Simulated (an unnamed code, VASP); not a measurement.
## CoO: VASP beside the unnamed code

```
Co O
1.0
     3.19765    0.00000    0.00000
    -1.59882    2.76924    0.00000
     0.00000    0.00000    5.22871
Co O
2 2
Direct
  0.33333 0.66667 0.50336
  0.00000 0.00000 0.00347
  0.33333 0.66667 0.87156
  0.00000 0.00000 0.37161
```

Alike in both runs: task single point; functional PBEsol; k mesh 10 × 10 × 5; occupations fermi-dirac, width 0.05 eV; collinear spin.

|  | VASP | unnamed code |
| --- | --- | --- |
| version | VASP 6.6.1 | unnamed code |
| potentials or method | VASP PAW PBE potentials, release 64 (Co, O) | unnamed-code PAW |
| plane-wave cutoff (eV) | 520 | 420 |
| valence electrons in the cell | 30 | 46 |

The unnamed code gave:

* gap on the k mesh at the Fermi level (eV): none
* pressure (GPa): -9.9
* traceless stress, the component that is largest in VASP (GPa): 1.31
* rms of the force components (eV/Å): 0.057
* net moment per atom (μB): 0.00
* size of the moment on the site where the two differ most (μB): 2.09

Task: Estimate VASP's values.

Result: gap on the k mesh at the Fermi level (eV): none; pressure (GPa): -10.0; traceless stress, the component that is largest in VASP (GPa): 1.26; rms of the force components (eV/Å): 0.054; net moment per atom (μB): 0.00; size of the moment on the site where the two differ most (μB): 2.23.

VASP's potentials were made for PBE, not for PBEsol. Site moments also hang on the region over which each program counts them. Atom by atom the forces differ by 0.003 eV/Å (rms over components). A gap of «none» marks a metal or a gap that the smearing closes. VASP's potentials hold 30 valence electrons a cell and the unnamed code's 46, so a difference there can come from the potentials and not from the codes.

Run times:

- unnamed code: 53 s of wall time on 2 threads of an Intel Xeon at 2.5 GHz (Skylake/Cascade Lake), started by `dft run input.yaml --threads 2 --pin off --max-ram 5632MiB --backend cpu --events-out ev --progress --plain --runs-dir out`.

Each run was timed once on a host shared with other jobs, which can slow it. A time includes anything else that the run computed. The unnamed code was a development build. These times show the scale of the cost.
